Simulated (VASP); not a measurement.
# Y2Os (Fm-3m) in VASP: further runs

The runs below take Y2Os through single point, with PBE.

All numbers are computed with VASP 6.6.1; they aren't measurements. Logs are shortened: lines on timing, memory, paths and dates and some standing lists are left out, and cuts for length are marked.

## 1. The cell of the first run

The structure is cubic, space group Fm-3m (No. 225). The conventional cell has a = 6.778 Å, b = 6.778 Å, c = 6.778 Å, α = 90.00°, β = 90.00°, γ = 90.00°. Within 3.9 Å of Y (site symmetry -43m) lie 4 Os at 2.93 Å and 6 Y at 3.39 Å. Within 3.9 Å of Os (site symmetry m-3m) lie 8 Y at 2.93 Å.

The cell was generated, and may not be a known phase.

## 2. Single point, PBE

INCAR

```
ALGO = Normal
EDIFF = 1E-6
ENCUT = 600
GGA = PE
GGA_COMPAT = F
ISIF = 2
ISMEAR = 0
LASPH = T
LCHARG = F
LREAL = F
LWAVE = F
NBANDS = 22
NELM = 120
PREC = Accurate
SIGMA = 0.1
```

KPOINTS

```
k-points
0
Gamma
  6 6 6
```

POSCAR

```
Y2Os
1.0
    0.0000000000      3.3889445487      3.3889445487
    3.3889445487      0.0000000000      3.3889445487
    3.3889445487      3.3889445487      0.0000000000
Y Os
2 1
Direct
    0.2500000000      0.2500000000      0.2500000000
    0.7500000000      0.7500000000      0.7500000000
    0.0000000000      0.0000000000      0.0000000000
```

Potentials or basis: VASP PAW PBE potentials, release 64 (Y_sv, Os).

Launch:

```bash
$ cat potpaw_PBE.64/Y_sv/POTCAR potpaw_PBE.64/Os/POTCAR > POTCAR
$ mpirun -np 1 vasp_std > vasp.out
```

OUTCAR:

```text
EDIFF = 1E-6
   ENCUT = 600
   GGA = PE
   ISIF = 2
   ISMEAR = 0
   LASPH = T
   LREAL = F
   NELM = 120
   PREC = Accurate

 ion  position               nearest neighbor table
   1  0.250  0.250  0.250-   3 2.93   3 2.93   3 2.93   3 2.93   2 3.39   2 3.39   2 3.39   2 3.39
                             2 3.39   2 3.39
   2  0.750  0.750  0.750-   3 2.93   3 2.93   3 2.93   3 2.93   1 3.39   1 3.39   1 3.39   1 3.39
                             1 3.39   1 3.39
   3  0.000  0.000  0.000-   2 2.93   2 2.93   2 2.93   1 2.93   2 2.93   1 2.93   1 2.93   1 2.93

  LATTYP: Found a face centered cubic cell.
 ALAT       =     6.7778890974

  Lattice vectors:

 A1 = (   0.0000000000,   3.3889445487,   3.3889445487)
 A2 = (   3.3889445487,   0.0000000000,   3.3889445487)
 A3 = (   3.3889445487,   3.3889445487,   0.0000000000)

Analysis of symmetry for initial positions (statically):
=====================================================================
 Subroutine PRICEL returns:
 Original cell was already a primitive cell.

 Routine SETGRP: Setting up the symmetry group for a
 face centered cubic supercell.

 Subroutine GETGRP returns: Found 48 space group operations
 (whereof 48 operations were pure point group operations)
 out of a pool of 48 trial point group operations.

The static configuration has the point symmetry O_h .

Analysis of symmetry for dynamics (positions and initial velocities):
=====================================================================
 Subroutine PRICEL returns:
 Original cell was already a primitive cell.

 Routine SETGRP: Setting up the symmetry group for a
 face centered cubic supercell.

 Subroutine GETGRP returns: Found 48 space group operations
 (whereof 48 operations were pure point group operations)
 out of a pool of 48 trial point group operations.

The dynamic configuration has the point symmetry O_h .

 Subroutine INISYM returns: Found 48 space group operations
 (whereof 48 operations are pure point group operations),
 and found     1 'primitive' translations

----------------------------------------------------------------------------------------

                                     Primitive cell

  volume of cell :      77.8437

  direct lattice vectors                    reciprocal lattice vectors
     0.000000000  3.388944549  3.388944549    -0.147538560  0.147538560  0.147538560
     3.388944549  0.000000000  3.388944549     0.147538560 -0.147538560  0.147538560
     3.388944549  3.388944549  0.000000000     0.147538560  0.147538560 -0.147538560

[... 76 lines left out ...]
   EDIFF  = 0.1E-05   stopping-criterion for ELM
   LREAL  =      F    real-space projection
   EDIFFG = 0.1E-04   stopping-criterion for IOM
   NSW    =      0    number of steps for IOM
   IBRION =     -1    ionic relax: 0-MD 1-quasi-New 2-CG
   NFREE  =      0    steps in history (QN), initial steepest desc. (CG)
   ISIF   =      2    stress and relaxation
   ISYM   =      2    0-nonsym 1-usesym 2-fastsym
   POTIM  = 0.5000    time-step for ionic-motion
   TEBEG  =    0.0;   TEEND  =   0.0 temperature during run
   PSTRESS=    0.0 pullay stress
   NELECT =      30.0000    total number of electrons
   NUPDOWN=      -1.0000    fix difference up-down
   EMIN   =  10.00;   EMAX   =-10.00  energy-range for DOS
   EFERMI =   0.00;   METHOD = LEGACY
   ISMEAR =     0;   SIGMA  =   0.10  broadening in eV -4-tet -1-fermi 0-gaus
   EFERMI_NEDOS =   21; number of points for ismear=-14 and -15
   IALGO  =     38    algorithm
   IMIX   =      4    mixing-type and parameters
     AMIX     =   0.40;   BMIX     =  1.00
     AMIX_MAG =   1.60;   BMIX_MAG =  1.00
  volume/ion in A,a.u.               =      25.95       175.11
  Fermi-wavevector in a.u.,A,eV,Ry     =   1.191354  2.251332 19.311077  1.419324
  Thomas-Fermi vector in A             =   2.327417
   LORBIT       =      0    0 simple, 1 ext, 2 COOP (PROOUT), +10 PAW based schemes
   GGA     = PE    functional components
   LHFCALC =     F    Hartree Fock is set to
   AEXX    =    0.0000 exact exchange contribution
   IVDW    =     0    specifies the selected vdW correction
   LEPSILON=     F    determine dielectric tensor
   LRPA    =     F    only Hartree local field effects (RPA)
 non-spin polarized calculation
 Gauss-broadening in eV      SIGMA  =   0.10
  energy-cutoff  :      600.00
  volume of cell :       77.84
 maximum number of plane-waves:      2637
 NGX is ok and might be reduce to    40

 number of electron      30.0000001 magnetization

 Free energy of the ion-electron system (eV)
  ---------------------------------------------------
  ext. energy  EPLUGINS =         0.00000000
  ---------------------------------------------------
  free energy    TOTEN  =       -24.65301494 eV

  energy without entropy =      -24.64253185  energy(sigma->0) =      -24.64777340

 E-fermi :   3.5981     XC(G=0): -10.2661

 val. band max:        3.5630152932   @ k =   0.1667   0.0000   0.0000
 cond. band min:       3.6037522841   @ k =  -0.3333   0.3333   0.1667
 fundamental gap:      0.0407369909
 Fermi energy:         3.5981355692

 k-point     1 :       0.0000    0.0000    0.0000
  band No.  band energies     occupation
      1     -38.5236      2.00000
      2     -38.3916      2.00000
      3     -18.7102      2.00000
      4     -18.7102      2.00000
      5     -18.7102      2.00000
      6     -18.2976      2.00000
[... 389 lines left out ...]
     21       7.4915      0.00000
     22       7.5415      0.00000

------------------------ aborting loop because EDIFF is reached ----------------------------------------

  FORCE on cell =-STRESS in cart. coord.  units (eV):
  Direction    XX          YY          ZZ          XY          YZ          ZX
  --------------------------------------------------------------------------------------
  -------------------------------------------------------------------------------------
  Total       -0.0358045     -0.0358045     -0.0358045     -0.0000000      0.0000000     -0.0000000
  in kB       -0.7369273     -0.7369273     -0.7369273     -0.0000000      0.0000000     -0.0000000
  external PRESSURE =      -0.7369273 kB  Pullay stress =       0.0000000 kB

 VOLUME and BASIS-vectors are now :
 -----------------------------------------------------------------------------
  energy-cutoff  :      600.00
  volume of cell :       77.84
      direct lattice vectors                 reciprocal lattice vectors
     0.000000000  3.388944549  3.388944549    -0.147538560  0.147538560  0.147538560
     3.388944549  0.000000000  3.388944549     0.147538560 -0.147538560  0.147538560
     3.388944549  3.388944549  0.000000000     0.147538560  0.147538560 -0.147538560

 POSITION                                       TOTAL-FORCE (eV/Angst)
 -----------------------------------------------------------------------------------
      1.69447      1.69447      1.69447         0.000000      0.000000      0.000000
      5.08342      5.08342      5.08342        -0.000000     -0.000000     -0.000000
      0.00000      0.00000      0.00000        -0.000000      0.000000      0.000000
 -----------------------------------------------------------------------------------
    total drift:                               -0.000000     -0.000000      0.000000

  FREE ENERGIE OF THE ION-ELECTRON SYSTEM (eV)
  ---------------------------------------------------
  free  energy   TOTEN  =       -24.6530149407 eV

  energy  without entropy=      -24.6425318503  energy(sigma->0) =      -24.64777340
```

OSZICAR:

```text
N       E                     dE             d eps       ncg     rms          rms(c)
DAV:   1     0.167060306309E+03    0.16706E+03   -0.16000E+04   712   0.145E+03
DAV:   2    -0.887730975073E+01   -0.17594E+03   -0.16076E+03   764   0.356E+02
DAV:   3    -0.249006815486E+02   -0.16023E+02   -0.15511E+02  1290   0.670E+01
DAV:   4    -0.256734786410E+02   -0.77280E+00   -0.76863E+00   924   0.138E+01
DAV:   5    -0.257017685951E+02   -0.28290E-01   -0.28284E-01  1074   0.222E+00    0.378E+01
DAV:   6    -0.251143458988E+02    0.58742E+00   -0.62280E+00   948   0.116E+01    0.298E+01
DAV:   7    -0.249319868186E+02    0.18236E+00   -0.51412E+00   982   0.104E+01    0.141E+01
DAV:   8    -0.246512780202E+02    0.28071E+00   -0.12075E+00   884   0.549E+00    0.183E+00
DAV:   9    -0.246541189484E+02   -0.28409E-02   -0.11079E-01   874   0.171E+00    0.611E-01
DAV:  10    -0.246535319540E+02    0.58699E-03   -0.38307E-03   916   0.434E-01    0.432E-01
DAV:  11    -0.246531333179E+02    0.39864E-03   -0.11142E-03   866   0.195E-01    0.349E-01
DAV:  12    -0.246530049407E+02    0.12838E-03   -0.81567E-04   730   0.215E-01    0.411E-02
DAV:  13    -0.246530155080E+02   -0.10567E-04   -0.96513E-05  1108   0.553E-02    0.364E-02
DAV:  14    -0.246530163981E+02   -0.89009E-06   -0.14039E-05   952   0.254E-02    0.197E-02
DAV:  15    -0.246530147868E+02    0.16113E-05   -0.65749E-06   716   0.209E-02    0.105E-02
DAV:  16    -0.246530149407E+02   -0.15398E-06   -0.33136E-07   358   0.501E-03
   1 F= -.24653015E+02 E0= -.24647773E+02  d E =-.104831E-01
```

Wall time 50 s (1 thread of Intel Xeon 8481C, shared host); peak memory 0.27 GiB.

Results:

| Quantity | Value |
| --- | --- |
| Free energy | -24.6530 eV |
| Pressure | -0.1 GPa |
| Band gap on the k mesh | zero (bands 15 and 16 overlap by 0.35 eV) |

Caveat: spin-orbit coupling is left out, which moves the levels of the heavy elements.

## 3. Single point, PBE, collinear spin

INCAR

```
  PREC = Accurate
  ENCUT = 600
  EDIFF = 1E-6
  ISMEAR = 0
  SIGMA = 0.1
  LREAL = F
  LASPH = T
  NELM = 200
  ALGO = Normal
  ISIF = 2
  LWAVE = F
  LCHARG = T
  ISPIN = 2
  MAGMOM = 0 0 1
  LORBIT = 11
  LMAXMIX = 4
  GGA = PE
  LELF = T
  LVHAR = T
  NBANDS = 26
  GGA_COMPAT = F
```

KPOINTS

```
Automatic mesh
0
Gamma
  4 4 4
```

POSCAR is that of step 2.

Potentials or basis: VASP PAW PBE potentials, release 64 (Y_sv, Os).

Launch:

```bash
$ cat potpaw_PBE.64/Y_sv/POTCAR potpaw_PBE.64/Os/POTCAR > POTCAR
$ mpirun -np 1 vasp_std > vasp.out
```

Run time: 2.2 min. Hardware: 1 thread of Intel Xeon 8481C, shared host; peak memory 0.31 GiB.

It converged, with:

```yaml
Free_energy: -24.5815 eV
Pressure: 0.1 GPa
Band_gap_on_the_k_mesh: zero (filled and empty bands overlap)
Net_moment: 0.00 μB per cell
Valence_electrons_inside_the_program's_atomic_spheres: Y 9.70; Os 7.27
```

Levels at points of the mesh, in eV from the Fermi level:
Spin up:
```tsv
k point	band 12	band 13	band 14	band 15	band 16	band 17	band 18	band 19
(0.00, 0.00, 0.00)	-1.18	-1.18	-1.18	-0.53	-0.53	-0.53	2.75	2.75
(0.50, 0.00, 0.00)	-1.76	-1.71	-1.54	-1.54	0.79	0.79	2.48	2.62
(0.50, 0.50, 0.00)	-1.97	-1.52	-1.52	-0.88	0.48	2.30	2.30	2.35
```
Spin down:
```
           k point  band 13  band 14  band 15  band 16  band 17  band 18
(0.00, 0.00, 0.00)    -1.18    -1.18    -0.53    -0.53    -0.53     2.75
(0.50, 0.00, 0.00)    -1.71    -1.54    -1.54     0.79     0.79     2.48
(0.50, 0.50, 0.00)    -1.52    -1.52    -0.88     0.48     2.30     2.30
```

Caveat: the k points lie up to 0.40 Å⁻¹ apart, too coarse for converged energies and pressures of a metal; spin-orbit coupling is left out, which moves the levels of the heavy elements.

The gap in the log of VASP goes by the Fermi energy; the results here count the filled bands.